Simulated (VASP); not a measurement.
A run of VASP 6.6.1:

The input INCAR:

```
SYSTEM = ScGa5S
  ALGO = Normal
  EDIFF = 1E-6
  ENCUT = 520
  GGA = PE
  ISIF = 2
  ISMEAR = 0
  LASPH = .TRUE.
  LCHARG = .TRUE.
  LELF = .TRUE.
  LREAL = .FALSE.
  LVHAR = .TRUE.
  LWAVE = .FALSE.
  NBANDS = 50
  NELM = 60
  PREC = Accurate
  SIGMA = 0.1
```

File KPOINTS:

```
k-points
0
G
  8 8 4
  0 0 0
```

File POSCAR:

```
ScGa5S
1.0
    3.6806410778      0.0000000000      0.0000000000
    0.0000000000      3.6806410778      0.0000000000
    0.0000000000      0.0000000000     10.2731973996
Sc Ga S
1 5 1
Direct
    0.0000000000      0.0000000000      0.0000000000
    0.0000000000      0.0000000000      0.5000000000
    0.0000000000      0.5000000000      0.2831521231
    0.0000000000      0.5000000000      0.7168478769
    0.5000000000      0.0000000000      0.7168478769
    0.5000000000      0.0000000000      0.2831521231
    0.5000000000      0.5000000000      0.0000000000
```

Potentials or basis: VASP PAW PBE potentials, release 64 (Sc_sv, Ga_d, S).

The run is started by

```console
$ cat potpaw_PBE.64/Sc_sv/POTCAR potpaw_PBE.64/Ga_d/POTCAR potpaw_PBE.64/S/POTCAR > POTCAR
$ mpirun -np 1 vasp_std > vasp.out
```

Hardware: 1 thread of Intel(R) Xeon(R) Platinum 8375C CPU @ 2.90GHz (Ice Lake), on a shared host.

How long does it take, and how much memory?

Run time: 6.8 min on 1 thread of Intel(R) Xeon(R) Platinum 8375C CPU @ 2.90GHz (Ice Lake), with other jobs on the host, peak memory 0.4 GiB. Counts: scf iterations 15, k points 45.
